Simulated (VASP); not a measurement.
WS2, 3 atoms in the cell. The cell holds a slab with vacuum, 3 atoms: a = 3.160 Å, b = 3.160 Å, c = 32.291 Å, α = 90.00°, β = 90.00°, γ = 120.00°. 

```yaml
Program: VASP 6.6.1
Task: single point
Functional: PBE
Dispersion: D3(BJ)
Potentials_or_basis: VASP PAW PBE potentials, release 64 (S, W_sv)
Cutoff: 520 eV
k_mesh: 12 × 12 × 1
Occupations: gaussian, width 0.02 eV
Spin: no spin polarisation
Dipole_correction: yes
Further_INCAR_settings: ALGO = Normal; EDIFF = 1e-06; NBANDS = 20
```

Potentials or basis: VASP PAW PBE potentials, release 64 (S, W_sv).

Launch:

```sh
$ cat potpaw_PBE.64/S/POTCAR potpaw_PBE.64/W_sv/POTCAR > POTCAR
$ mpirun -np 1 vasp_std > vasp.out
```

Hardware: 1 thread of AMD EPYC 7R13 Processor (Zen 3) (shared host).

Question: How long does it take, and how much memory?

Answer: Wall time 2.4 min on 1 thread of AMD EPYC 7R13 Processor (Zen 3), on a shared host, peak memory 0.39 GiB. Counts: scf iterations 22, k points 19.
